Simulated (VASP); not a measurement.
Runs of VASP 6.6.1 on FeO (Wuestite). The structure is that of space group Fm-3m (No. 225), or close to it. The cells are those of the table. 

| potentials or basis | cell | cutoff (eV) | second run | gap on the mesh (eV) | pressure (GPa) |
| --- | --- | --- | --- | --- | --- |
| VASP PAW PBE potentials, release 64 (Fe, O) | a = 2.911 Å, angles 60.0°, 2 atoms | 520 | - | none | -3.5 |
| VASP PAW PBE potentials, release 64 (Fe, O) | a = 2.873 Å, angles 60.0°, 2 atoms | 520 | - | none | (a) |
| VASP PAW PBE potentials, release 64 (Fe_sv, O) | a = 2.873 Å, angles 60.0°, 2 atoms | 600 | valence_matched | none | 2.3 |
| VASP PAW PBE potentials, release 64 (Fe_sv, O) | a = 2.853 Å, angles 60.0°, 2 atoms | 600 | valence_matched | none | 7.9 |
| VASP PAW PBE potentials, release 64 (Fe_sv, O) | a = 2.911 Å, angles 60.0°, 2 atoms | 600 | valence_matched | none | -7.0 |
| VASP PAW PBE potentials, release 64 (Fe, O) | a = 2.853 Å, angles 60.0°, 2 atoms | 520 | - | none | (c) |
| VASP PAW PBE potentials, release 64 (Fe_sv, O) | a = 2.892 Å, angles 60.0°, 2 atoms | 600 | valence_matched | none | (b) |
| VASP PAW PBE potentials, release 64 (Fe, O) | a = 2.892 Å, angles 60.0°, 2 atoms | 520 | - | none | 1.2 |
| VASP PAW PBE potentials, release 64 (Fe, O) | a = 2.930 Å, angles 60.0°, 2 atoms | 520 | - | none | -7.7 |

Alike in all rows: task single point; level PBE; no spin polarisation; k mesh 14 × 14 × 14; smearing gaussian 0.05 eV.

**Question.** Fill in the values left out.

**Answer.** (a) 6.5; (b) -2.6; (c) 12.4.

Caveats: the run has no spin polarisation; semilocal functionals often make such compounds metallic where correlation or magnetic order opens a gap, which also shifts bond lengths.

A gap of «none» marks levels without a gap at the run's occupations.

The runs don't all hold the same shells in valence.

Run times: 9 timed runs behind this (PBE single point; inputs of 2 atoms) needed 12 to 82 s of wall time each (median 25 s), on one MPI rank of various AMD EPYC and Intel Xeon processors. Launch command: `mpirun -np 1 vasp_std > vasp.out`. The hosts were shared with other jobs, which can slow a run.
